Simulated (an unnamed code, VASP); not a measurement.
# MoSeS in VASP and in the unnamed code

```
Se Mo S
1.0
     3.15530    0.00000    0.00000
    -1.57765    2.73257    0.00000
     0.00000    0.00000   24.52000
Se Mo S
1 1 1
Direct
  0.33333 0.66667 0.55673
  0.66667 0.33333 0.62664
  0.33333 0.66667 0.68938
```

Alike in both runs: task single point; functional PBEsol; dispersion D4; k mesh 12 × 12 × 1; occupations gaussian, width 0.04 eV; no spin polarisation.

|  | VASP | unnamed code |
| --- | --- | --- |
| version | VASP 6.6.1 | unnamed code |
| potentials or method | VASP PAW PBE potentials, release 64 (Se, Mo_sv, S), cutoff 400 eV | scalar-relativistic, plane waves, PAW |
| valence electrons in the cell | 26 | 36 |

```csv
,VASP,unnamed code,unnamed code less VASP
gap on the k mesh at the Fermi level (eV),1.68,1.68,-0.003
least direct gap on the mesh (eV),1.88,1.88,-0.002
rms of the force components (eV/Å),0.012,0.011,-0.0009
```

VASP's potentials were made for PBE, not for PBEsol, and the unnamed code warns of the same on its side. Atom by atom the forces differ by 0.022 eV/Å (rms over components). VASP's potentials hold 26 valence electrons a cell and the unnamed code's 36, so a difference there can come from the potentials and not from the codes.

Time and hardware:

|  | VASP | unnamed code |
| --- | --- | --- |
| wall time | not given | 4.9 s |
| run on | 1 core | 2 threads |
| processor | Intel Xeon 6975P-C (Granite Rapids) | Intel Xeon 6975P-C (Granite Rapids) |
| launch command | `mpirun -np 1 vasp_std > vasp.out` | `dft run input.yaml --threads 2 --pin off --max-ram 5120MiB --backend cpu --events-out ev --progress --plain --runs-dir out` |

Each run was timed once on a host shared with other jobs, which can slow it. A run may also have computed things that aren't shown. The unnamed code was a development build.
